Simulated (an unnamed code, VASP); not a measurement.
## TiO2: VASP beside the unnamed code

POSCAR

```
TiO2
1.0
    2.8626364569     -0.0000000036      0.0000000000
   -1.4313182253      2.4791158953      0.0000000000
    0.0000000000      0.0000000000      9.4621267359
Ti O
2 4
Direct
    0.6666666667      0.3333333333      0.2500417641
    0.3333333333      0.6666666667      0.7499582359
    0.3333333333      0.6666666667      0.3678573726
    0.6666666667      0.3333333333      0.8677742740
    0.3333333333      0.6666666667      0.1322257260
    0.6666666667      0.3333333333      0.6321426274
```

File INCAR.step1:

```
SYSTEM = TiO2
ALGO     = Normal         ! electronic algorithm
EDIFF    = 1E-4           ! SCF threshold, eV
ENCUT    = 520            ! plane-wave cutoff, eV
GGA      = PE             ! functional
ISMEAR   = -1             ! smearing method
LASPH    = .TRUE.         ! aspherical terms in the spheres
LCHARG   = .FALSE.        ! write CHGCAR
LREAL    = .FALSE.        ! projectors in reciprocal space
LWAVE    = .TRUE.         ! write WAVECAR
NBANDS   = 33             ! bands
NELM     = 60             ! most SCF steps
PREC     = Accurate       ! precision mode
SIGMA    = 0.03           ! smearing width, eV
```

INCAR.step2

```
SYSTEM = TiO2
ALGO     = Normal         ! electronic algorithm
BPARAM   = 11.95        
CPARAM   = 0.0093       
EDIFF    = 1E-7           ! SCF threshold, eV
ENCUT    = 520            ! plane-wave cutoff, eV
ISIF     = 2              ! what is computed and relaxed
ISMEAR   = -1             ! smearing method
ISTART   = 1            
IVDW_NL  = 2            
LASPH    = .TRUE.         ! aspherical terms in the spheres
LCHARG   = .FALSE.        ! write CHGCAR
LMIXTAU  = .TRUE.       
LREAL    = .FALSE.        ! projectors in reciprocal space
LUSE_VDW = .TRUE.       
LWAVE    = .FALSE.        ! write WAVECAR
METAGGA  = R2SCAN         ! meta-GGA
NBANDS   = 33             ! bands
NELM     = 60             ! most SCF steps
PREC     = Accurate       ! precision mode
SIGMA    = 0.03           ! smearing width, eV
```

File KPOINTS:

```
k-points
0
G
  12 12 4
  0 0 0
```

Input for the unnamed code:

```yaml
crystal:
  lattice:
    - [2.8626364569, -3.6e-09, 0.0]
    - [-1.4313182253, 2.4791158953, 0.0]
    - [0.0, 0.0, 9.4621267359]
  atoms:
    - { symbol: Ti, position: [0.6666666667, 0.3333333333, 0.2500417641] }
    - { symbol: Ti, position: [0.3333333333, 0.6666666667, 0.7499582359] }
    - { symbol: O, position: [0.3333333333, 0.6666666667, 0.3678573726] }
    - { symbol: O, position: [0.6666666667, 0.3333333333, 0.867774274] }
    - { symbol: O, position: [0.3333333333, 0.6666666667, 0.132225726] }
    - { symbol: O, position: [0.6666666667, 0.3333333333, 0.6321426274] }
kpoints:
  mp_grid: { grid: [12, 12, 4] }
  band_path:
    path:
      - [0.0, 0.0, 0.0]
      - [0.5, 0.0, 0.0]
      - [0.3333333333, 0.3333333333, 0.0]
      - [0.0, 0.0, 0.5]
      - [0.5, 0.0, 0.5]
      - [0.3333333333, 0.3333333333, 0.5]
    npoints: 1
hamiltonian:
  xc: r2scan
  dispersion: rvv10
scf:
  occupations: { method: fermi_dirac, width: 0.03 }
  n_extra_bands: 5
output:
  forces: true
  stress: true
  eigenvalues: true
  write_density: true
  write_potential: true
  elf: true
  volumetric_format: npy
```

Alike in both runs: task single point; functional r2SCAN; dispersion rVV10; k mesh 12 × 12 × 4; occupations fermi-dirac, width 0.03 eV; no spin polarisation.

```csv
,VASP,unnamed code
version,VASP 6.6.1,unnamed code
potentials or method,"VASP PAW PBE potentials, release 64 (Ti_sv, O)","plane waves, PAW"
plane-wave cutoff (eV),520,500
valence electrons in the cell,48,48
```

```tsv
	VASP	unnamed code	unnamed code less VASP
pressure (GPa)	1.4	0.0	-1.38
traceless stress, the component that is largest in VASP (GPa)	-0.50	0.01	+0.505
rms of the force components (eV/Å)	0.052	0.001	-0.0513
```

VASP's potentials were made for PBE, not for r2SCAN. Atom by atom the forces differ by 0.051 eV/Å (rms over components).

How long it took:

|  | VASP | unnamed code |
| --- | --- | --- |
| wall time | not given | 16 s |
| run on | 1 core | 2 threads |
| processor | Intel Xeon 6975P-C (Granite Rapids) | Arm Neoverse V1 |
| launch command | `mpirun -np 1 vasp_std > vasp.out` | `dft run input.yaml --threads 2 --pin off --max-ram 2211MiB --backend cpu --events-out ev --progress --plain --runs-dir out` |

Each time is that of a single run on a host shared with other jobs, which can slow it. A run may also have computed things that aren't shown. The unnamed code was a development build. These times show the scale of the cost.
